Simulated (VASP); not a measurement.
# Sn2GeO3 in VASP: a series of runs

The runs below take Sn2GeO3 through single point, with PBE.

Everything below comes from runs of VASP 6.6.1. Logs are shortened: lines on timing, memory, paths and dates and some standing lists are left out, and cuts for length are marked.

## Step 1: The cell of the first run

It takes space group P2_1/m (No. 11, monoclinic). The conventional cell has a = 4.248 Å, b = 10.252 Å, c = 5.063 Å, α = 90.00°, β = 90.93°, γ = 90.00°. Within 2.9 Å of Sn (site symmetry 1) lie 4 O at 2.19 to 2.42 Å. Within 2.7 Å of Ge (site symmetry m) lie 4 O at 1.94 to 2.63 Å. O (site symmetry m) has 2 Ge at 1.94 to 2.63 Å and 2 Sn at 2.19 Å and 4 O at 2.64 to 2.77 Å within 2.8 Å. Within 2.9 Å of O (site symmetry 1) lie 1 Ge at 2.01 Å and 3 Sn at 2.21 to 2.42 Å and 4 O at 2.64 to 2.85 Å.

## Step 2: Single point, PBE

File INCAR:

```
SYSTEM = Sn2GeO3
PREC = Accurate ; ENCUT = 520
EDIFF = 1E-7 ; ISMEAR = 0
SIGMA = 0.1 ; LREAL = .FALSE.
LASPH = .TRUE. ; NELM = 60
ALGO = Normal ; ISIF = 2
LWAVE = .FALSE. ; LCHARG = .FALSE.
GGA = PE ; NBANDS = 72
```

File KPOINTS:

```
Automatic mesh
0
G
  4 4 2
  0 0 0
```

File POSCAR:

```
Sn2GeO3
1.0
   -4.2480511000      0.0000000000      0.0000000000
    0.0817326000      0.0000000000     -5.0620715000
    0.0000000000    -10.2520362000      0.0000000000
Sn Ge O
4 2 6
Direct
    0.2401960000      0.2351750000      0.0798650000
    0.2401960000      0.2351750000      0.4201350000
    0.7598040000      0.7648250000      0.5798650000
    0.7598040000      0.7648250000      0.9201350000
    0.3200060000      0.1873560000      0.7500000000
    0.6799940000      0.8126440000      0.2500000000
    0.7292030000      0.0242120000      0.7500000000
    0.7526260000      0.0351900000      0.0897660000
    0.7526260000      0.0351900000      0.4102340000
    0.2473740000      0.9648100000      0.5897660000
    0.2473740000      0.9648100000      0.9102340000
    0.2707970000      0.9757880000      0.2500000000
```

Potentials or basis: VASP PAW PBE potentials, release 64 (Sn_d, Ge_d, O).

Run with:

```
cat potpaw_PBE.64/Sn_d/POTCAR potpaw_PBE.64/Ge_d/POTCAR potpaw_PBE.64/O/POTCAR > POTCAR
mpirun -np 1 vasp_std > vasp.out
```

OUTCAR:

```text
SYSTEM = Sn2GeO3
   PREC = Accurate
   ENCUT = 520
   EDIFF = 1E-7
   ISMEAR = 0
   LREAL = .FALSE.
   LASPH = .TRUE.
   NELM = 60
   ISIF = 2
   GGA = PE

 ion  position               nearest neighbor table
   1  0.240  0.235  0.080-  12 2.19  11 2.21   8 2.29   8 2.42   2 3.49   4 3.52   4 3.66
   2  0.240  0.235  0.420-  12 2.19  10 2.21   9 2.29   9 2.42   1 3.49   3 3.52   3 3.66
   3  0.760  0.765  0.580-   7 2.19   9 2.21  10 2.29  10 2.42   4 3.49   2 3.52   2 3.66
   4  0.760  0.765  0.920-   7 2.19   8 2.21  11 2.29  11 2.42   3 3.49   1 3.52   1 3.66
   5  0.320  0.187  0.750-   7 1.94  10 2.01  11 2.01
   6  0.680  0.813  0.250-  12 1.94   9 2.01   8 2.01
   7  0.729  0.024  0.750-   5 1.94   4 2.19   3 2.19
   8  0.753  0.035  0.090-   6 2.01   4 2.21   1 2.29   1 2.42
   9  0.753  0.035  0.410-   6 2.01   3 2.21   2 2.29   2 2.42
  10  0.247  0.965  0.590-   5 2.01   2 2.21   3 2.29   3 2.42
  11  0.247  0.965  0.910-   5 2.01   1 2.21   4 2.29   4 2.42
  12  0.271  0.976  0.250-   6 1.94   2 2.19   1 2.19

  LATTYP: Found a simple monoclinic cell.
 ALAT       =     4.2480511000
 B/A-ratio  =     2.4133504891
 C/A-ratio  =     1.1917773982
 COS(beta)  =    -0.0161439736

  Lattice vectors:

 A1 = (  -4.2480511000,   0.0000000000,   0.0000000000)
 A2 = (   0.0000000000,  10.2520362000,   0.0000000000)
 A3 = (   0.0817326000,   0.0000000000,  -5.0620715000)

Analysis of symmetry for initial positions (statically):
=====================================================================
 Subroutine PRICEL returns:
 Original cell was already a primitive cell.

 Routine SETGRP: Setting up the symmetry group for a
 simple monoclinic supercell.

 Subroutine GETGRP returns: Found  4 space group operations
 (whereof  2 operations were pure point group operations)
 out of a pool of  4 trial point group operations.

The static configuration has the point symmetry S_2 .
 The point group associated with its full space group is C_2h.

Analysis of symmetry for dynamics (positions and initial velocities):
=====================================================================
 Subroutine PRICEL returns:
 Original cell was already a primitive cell.

 Routine SETGRP: Setting up the symmetry group for a
 simple monoclinic supercell.

 Subroutine GETGRP returns: Found  4 space group operations
 (whereof  2 operations were pure point group operations)
 out of a pool of  4 trial point group operations.

The dynamic configuration has the point symmetry S_2 .
 The point group associated with its full space group is C_2h.

 Subroutine INISYM returns: Found  4 space group operations
 (whereof  2 operations are pure point group operations),
 and found     1 'primitive' translations

----------------------------------------------------------------------------------------

                                     Primitive cell

  volume of cell :     220.4592

  direct lattice vectors                    reciprocal lattice vectors
    -4.248051100  0.000000000  0.000000000    -0.235402065  0.000000000 -0.003800820
     0.081732600  0.000000000 -5.062071500     0.000000000  0.000000000 -0.197547585
     0.000000000-10.252036200  0.000000000     0.000000000 -0.097541599  0.000000000

  length of vectors
     4.248051100  5.062731287 10.252036200     0.235432747  0.197547585  0.097541599

  position of ions in fractional coordinates (direct lattice)
     0.240196000  0.235175000  0.079865000
     0.240196000  0.235175000  0.420135000
     0.759804000  0.764825000  0.579865000
     0.759804000  0.764825000  0.920135000
     0.320006000  0.187356000  0.750000000
     0.679994000  0.812644000  0.250000000
     0.729203000  0.024212000  0.750000000
     0.752626000  0.035190000  0.089766000
     0.752626000  0.035190000  0.410234000
     0.247374000  0.964810000  0.589766000
     0.247374000  0.964810000  0.910234000
     0.270797000  0.975788000  0.250000000

  ion indices of the primitive-cell ions
   primitive index   ion index
                 1           1
                 2           2
                 3           3
                 4           4
                 5           5
                 6           6
                 7           7
                 8           8
                 9           9
                10          10
                11          11
                12          12

----------------------------------------------------------------------------------------

 KPOINTS: Automatic mesh

Automatic generation of k-mesh.
 Grid dimensions read from file:
 generate k-points for:    4    4    2

 Generating k-lattice:

  Cartesian coordinates                     Fractional coordinates (reciprocal lattice)
    -0.058850516  0.000000000 -0.000950205     0.250000000  0.000000000  0.000000000
     0.000000000  0.000000000 -0.049386896     0.000000000  0.250000000  0.000000000
     0.000000000 -0.048770799  0.000000000     0.000000000  0.000000000  0.500000000

  Length of vectors
     0.058858187  0.049386896  0.048770799

  Shift w.r.t. Gamma in fractional coordinates (k-lattice)
     0.000000000  0.000000000  0.000000000

 Subroutine IBZKPT returns following result:
 ===========================================

 Found     20 irreducible k-points:

 Following reciprocal coordinates:
            Coordinates               Weight
  0.000000  0.000000  0.000000      1.000000
  0.250000  0.000000  0.000000      2.000000
  0.500000  0.000000  0.000000      1.000000
  0.000000  0.250000  0.000000      2.000000
  0.250000  0.250000  0.000000      2.000000
  0.500000  0.250000  0.000000      2.000000
[... 12 lines left out ...]
  0.250000  0.500000  0.500000      2.000000
  0.500000  0.500000  0.500000      1.000000
   k-points           NKPTS =     20   k-points in BZ     NKDIM =     20   number of bands    NBANDS=     72
   number of dos      NEDOS =    301   number of ions     NIONS =     12
   total plane-waves  NPLWV = 102400
   dimension x,y,z NGX =    32 NGY =   40 NGZ =   80
   dimension x,y,z NGXF=    64 NGYF=   80 NGZF=  160
   ions per type =               4   2   6
   NGX,Y,Z   is equivalent  to a cutoff of  12.52, 13.13, 12.97 a.u.
   NGXF,Y,Z  is equivalent  to a cutoff of  25.05, 26.27, 25.95 a.u.
 SYSTEM =  Sn2GeO3
   PREC   = accura    normal or accurate (medium, high low for compatibility)
   ISTART =      0    job   : 0-new  1-cont  2-samecut
   ICHARG =      2    charge: 1-file 2-atom 10-const
   ISPIN  =      1    spin polarized calculation?
   LNONCOLLINEAR =      F non collinear calculations
   LSORBIT =      F    spin-orbit coupling
   LASPH  =      T    aspherical Exc in radial PAW
   ENCUT  =  520.0 eV  38.22 Ry    6.18 a.u.   7.90  9.41 19.06*2*pi/ulx,y,z
   NELM   =     60;   NELMIN=  2; NELMDL= -5     # of ELM steps
   EDIFF  = 0.1E-06   stopping-criterion for ELM
   LREAL  =      F    real-space projection
   EDIFFG = 0.1E-05   stopping-criterion for IOM
   NSW    =      0    number of steps for IOM
   IBRION =     -1    ionic relax: 0-MD 1-quasi-New 2-CG
   NFREE  =      0    steps in history (QN), initial steepest desc. (CG)
   ISIF   =      2    stress and relaxation
   ISYM   =      2    0-nonsym 1-usesym 2-fastsym
   POTIM  = 0.5000    time-step for ionic-motion
   TEBEG  =    0.0;   TEEND  =   0.0 temperature during run
   PSTRESS=    0.0 pullay stress
   NELECT =     120.0000    total number of electrons
   NUPDOWN=      -1.0000    fix difference up-down
   EMIN   =  10.00;   EMAX   =-10.00  energy-range for DOS
   EFERMI =   0.00;   METHOD = LEGACY
   ISMEAR =     0;   SIGMA  =   0.10  broadening in eV -4-tet -1-fermi 0-gaus
   EFERMI_NEDOS =   21; number of points for ismear=-14 and -15
   IALGO  =     38    algorithm
   IMIX   =      4    mixing-type and parameters
     AMIX     =   0.40;   BMIX     =  1.00
     AMIX_MAG =   1.60;   BMIX_MAG =  1.00
  volume/ion in A,a.u.               =      18.37       123.98
  Fermi-wavevector in a.u.,A,eV,Ry     =   1.336675  2.525950 24.309535  1.786700
  Thomas-Fermi vector in A             =   2.465283
   LORBIT       =      0    0 simple, 1 ext, 2 COOP (PROOUT), +10 PAW based schemes
   GGA     = PE    functional components
   LHFCALC =     F    Hartree Fock is set to
   AEXX    =    0.0000 exact exchange contribution
   IVDW    =     0    specifies the selected vdW correction
   LEPSILON=     F    determine dielectric tensor
   LRPA    =     F    only Hartree local field effects (RPA)
 non-spin polarized calculation
 Gauss-broadening in eV      SIGMA  =   0.10
  energy-cutoff  :      520.00
  volume of cell :      220.46
 maximum number of plane-waves:      5968
   NGX = 15   NGY = 19   NGZ = 39

 number of electron     120.0000008 magnetization

 Free energy of the ion-electron system (eV)
  ---------------------------------------------------
  ext. energy  EPLUGINS =         0.00000000
  ---------------------------------------------------
  free energy    TOTEN  =       -68.65610253 eV

  energy without entropy =      -68.65610253  energy(sigma->0) =      -68.65610253

 E-fermi :   5.5893     XC(G=0):  -9.7272

 val. band max:        5.1108119018   @ k =   0.0000   0.0000   0.5000
 cond. band min:       6.0605670563   @ k =   0.5000   0.0000   0.5000
 fundamental gap:      0.9497551544
 Fermi energy:         5.5892777524

 k-point     1 :       0.0000    0.0000    0.0000
  band No.  band energies     occupation
      1     -19.3481      2.00000
      2     -19.3478      2.00000
      3     -19.3329      2.00000
      4     -19.3322      2.00000
      5     -19.2707      2.00000
      6     -19.2706      2.00000
[... 64 lines left out ...]
     71      10.5489      0.00000
     72      10.6954      0.00000
[... 1423 lines left out ...]
     71      10.5706      0.00000
     72      10.5706      0.00000

------------------------ aborting loop because EDIFF is reached ----------------------------------------

  FORCE on cell =-STRESS in cart. coord.  units (eV):
  Direction    XX          YY          ZZ          XY          YZ          ZX
  --------------------------------------------------------------------------------------
  -------------------------------------------------------------------------------------
  Total        0.1620152      0.2525673      0.3202103      0.0000000      0.0000000     -0.0356496
  in kB        1.1774385      1.8355222      2.3271143      0.0000000      0.0000000     -0.2590820
  external PRESSURE =       1.7800250 kB  Pullay stress =       0.0000000 kB

 VOLUME and BASIS-vectors are now :
 -----------------------------------------------------------------------------
  energy-cutoff  :      520.00
  volume of cell :      220.46
      direct lattice vectors                 reciprocal lattice vectors
    -4.248051100  0.000000000  0.000000000    -0.235402065  0.000000000 -0.003800820
     0.081732600  0.000000000 -5.062071500     0.000000000  0.000000000 -0.197547585
     0.000000000-10.252036200  0.000000000     0.000000000 -0.097541599  0.000000000

 POSITION                                       TOTAL-FORCE (eV/Angst)
 -----------------------------------------------------------------------------------
     -1.00114     -0.81878     -1.19047        -0.002235      0.002412     -0.076717
     -1.00114     -4.30724     -1.19047        -0.002235     -0.002412     -0.076717
     -3.16518     -5.94480     -3.87160         0.002235      0.002412      0.076717
     -3.16518     -9.43326     -3.87160         0.002235     -0.002412      0.076717
     -1.34409     -7.68903     -0.94841         0.018160      0.000000     -0.069275
     -2.82223     -2.56301     -4.11366        -0.018160      0.000000      0.069275
     -3.09571     -7.68903     -0.12256        -0.011934      0.000000     -0.020487
     -3.19432     -0.92028     -0.17813         0.005182     -0.002390     -0.019023
     -3.19432     -4.20573     -0.17813         0.005182      0.002390     -0.019023
     -0.97200     -6.04630     -4.88394        -0.005182     -0.002390      0.019023
     -0.97200     -9.33175     -4.88394        -0.005182      0.002390      0.019023
     -1.07061     -2.56301     -4.93951         0.011934      0.000000      0.020487
 -----------------------------------------------------------------------------------
    total drift:                               -0.000000      0.000000      0.000000

  FREE ENERGIE OF THE ION-ELECTRON SYSTEM (eV)
  ---------------------------------------------------
  free  energy   TOTEN  =       -68.6561025254 eV

  energy  without entropy=      -68.6561025254  energy(sigma->0) =      -68.65610253
```

It took 9.9 min on 1 thread of Oxide Virtual Turin-like, shared host; peak memory 0.41 GiB.

Results:

* Free energy: -68.6561 eV
* Pressure: 0.2 GPa
* Largest force: 0.077 eV/Å
* Band gap on the k mesh: 0.95 eV (least direct gap 2.35 eV)

Forces on the atoms (eV/Å):
```
Sn  -0.002  0.002 -0.077
Sn  -0.002 -0.002 -0.077
Sn   0.002  0.002  0.077
Sn   0.002 -0.002  0.077
Ge   0.018  0.000 -0.069
Ge  -0.018  0.000  0.069
O   -0.012  0.000 -0.020
O    0.005 -0.002 -0.019
O    0.005  0.002 -0.019
O   -0.005 -0.002  0.019
O   -0.005  0.002  0.019
O    0.012  0.000  0.020
```

Caveat: spin-orbit coupling is left out, which moves the levels of the heavy elements.

## Step 3: Single point, PBE

This run uses another cell than the first one, of 18.55 Å³/atom.

File INCAR:

```
SYSTEM = Sn2GeO3
  ALGO = Normal
  EDIFF = 1E-6
  ENCUT = 520
  GGA = PE
  ISIF = 2
  ISMEAR = 0
  LASPH = .TRUE.
  LCHARG = .FALSE.
  LREAL = .FALSE.
  LWAVE = .FALSE.
  NBANDS = 72
  NELM = 80
  PREC = Accurate
  SIGMA = 0.1
```

File KPOINTS:

```
k-points
0
G
  4 4 2
  0 0 0
```

File POSCAR:

```
Sn2GeO3
1.0
   -4.2708016197      0.0003006658      0.0154469732
    0.1002552086     -0.0037839901     -5.1051709688
    0.0010187756    -10.2080836308     -0.0081712916
Sn Ge O
4 2 6
Direct
    0.2405401252      0.2337336189      0.0791978273
    0.2407160501      0.2339243051      0.4204783465
    0.7594714103      0.7660981477      0.5796008468
    0.7593912362      0.7661257566      0.9206748461
    0.3232940272      0.1843447950      0.7498256112
    0.6766696049      0.8157543985      0.2502265149
    0.7287865513      0.0233952287      0.7499485369
    0.7530859607      0.0365222797      0.0896550747
    0.7529862593      0.0367916037      0.4103135206
    0.2468883415      0.9632690616      0.5897518898
    0.2468714839      0.9632461753      0.9102729492
    0.2712989495      0.9767946294      0.2500540360
```

Potentials or basis: VASP PAW PBE potentials, release 64 (Sn_d, Ge_d, O).

Run with:

```
cat potpaw_PBE.64/Sn_d/POTCAR potpaw_PBE.64/Ge_d/POTCAR potpaw_PBE.64/O/POTCAR > POTCAR
mpirun -np 1 vasp_std > vasp.out
```

Wall time 12 min (1 thread of Oxide Virtual Turin-like, shared host); peak memory 0.41 GiB.

It converged, with:

* Free energy: -68.6550 eV
* Pressure: 0.1 GPa
* Largest force: 0.077 eV/Å
* Band gap on the k mesh: 1.01 eV (least direct gap 2.35 eV)

Forces on the atoms (eV/Å):
```
Sn  -0.001  0.004 -0.069
Sn   0.001 -0.004 -0.070
Sn   0.000  0.007  0.068
Sn   0.001 -0.009  0.069
Ge   0.019 -0.002 -0.070
Ge  -0.019  0.004  0.074
O   -0.010  0.001 -0.023
O    0.005  0.000 -0.029
O    0.001  0.001 -0.028
O   -0.005 -0.002  0.029
O   -0.006  0.001  0.027
O    0.014 -0.001  0.022
```

Stress tensor (GPa, compression positive):
```
-0.01  0.01  0.04
 0.01  0.21 -0.02
 0.04 -0.02  0.12
```

Levels at points of the mesh, in eV from the valence-band top:
| k point | band 56 | band 57 | band 58 | band 59 | band 60 | band 61 | band 62 | band 63 | band 64 | band 65 |
| --- | --- | --- | --- | --- | --- | --- | --- | --- | --- | --- |
| (0.00, 0.00, 0.00) | -2.90 | -2.37 | -0.38 | -0.18 | -0.16 | 2.39 | 2.60 | 2.61 | 2.84 | 3.55 |
| (0.50, 0.00, 0.00) | -2.18 | -1.95 | -1.85 | -1.81 | -1.28 | 1.36 | 1.86 | 2.13 | 2.22 | 3.50 |
| (0.00, 0.50, 0.00) | -1.96 | -1.59 | -1.42 | -1.28 | -1.08 | 1.94 | 2.42 | 2.47 | 2.73 | 3.39 |
| (0.50, 0.50, 0.00) | -1.73 | -1.69 | -1.67 | -1.42 | -1.34 | 2.22 | 2.38 | 3.06 | 3.10 | 3.26 |
| (0.00, 0.00, 0.50) | -2.61 | -1.72 | -1.71 | 0.00 | 0.00 | 2.35 | 2.36 | 3.15 | 3.16 | 4.11 |
| (0.50, 0.00, 0.50) | -2.29 | -1.98 | -1.98 | -1.37 | -1.37 | 1.01 | 1.02 | 3.05 | 3.06 | 3.37 |
| (0.00, 0.50, 0.50) | -2.00 | -1.64 | -1.64 | -1.13 | -1.12 | 2.54 | 2.55 | 2.87 | 2.87 | 3.10 |
| (0.50, 0.50, 0.50) | -1.90 | -1.54 | -1.54 | -1.37 | -1.37 | 2.51 | 2.51 | 2.78 | 2.78 | 2.81 |

Caveat: spin-orbit coupling is left out, which moves the levels of the heavy elements.
